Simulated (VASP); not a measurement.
Write the native input for VASP 6.6.1 that does the following.

```
Task                   : single point
Functional             : RPBE
Potentials or basis    : VASP PAW PBE potentials, release 64 (Pd)
Cutoff                 : 520 eV
k mesh                 : 11 × 11 × 15
Occupations            : fermi-dirac, width 0.1 eV
Spin                   : no spin polarisation
Dipole correction      : no
Further INCAR settings : ALGO = Normal; EDIFF = 1e-07; NBANDS = 22
```

The structure of Pd lies in POSCAR:

```
Pd
1.0
    4.5483918788      0.0000000000      0.0000000000
   -2.2741959394      3.9390229134      0.0000000000
    0.0000000000      0.0000000000      2.7068388309
Pd
3
Direct
    0.0000000000      0.0000000000      1.0000000000
    0.3333333333      0.6666666667      0.5000000000
    0.6666666667      0.3333333333      0.5000000000
```

This isn't the form of Pd at room conditions, which is fcc.

The input as run:

INCAR

```
SYSTEM = Pd
PREC = Accurate
ENCUT = 520
EDIFF = 1E-7
ISMEAR = -1
SIGMA = 0.1
LREAL = .FALSE.
LASPH = .TRUE.
NELM = 80
ALGO = Normal
ISIF = 2
LWAVE = .FALSE.
LCHARG = .FALSE.
GGA = RP
NBANDS = 22
```

KPOINTS

```
Automatic mesh
0
G
  11 11 15
  0 0 0
```

Potentials or basis: VASP PAW PBE potentials, release 64 (Pd).

Launch:

```console
$ cat potpaw_PBE.64/Pd/POTCAR > POTCAR
$ mpirun -np 1 vasp_std > vasp.out
```

Results of the run:

```
Pressure               : -0.2 GPa
Band gap on the k mesh : zero (bands 15 and 16 overlap by 0.79 eV)
```

Caveat: the PAW data sets were made with another functional, which shifts forces and pressure a little.

Run time: 40 s on 1 thread of Intel(R) Xeon(R) 6975P-C (Granite Rapids), on a shared host, peak memory 0.23 GiB.
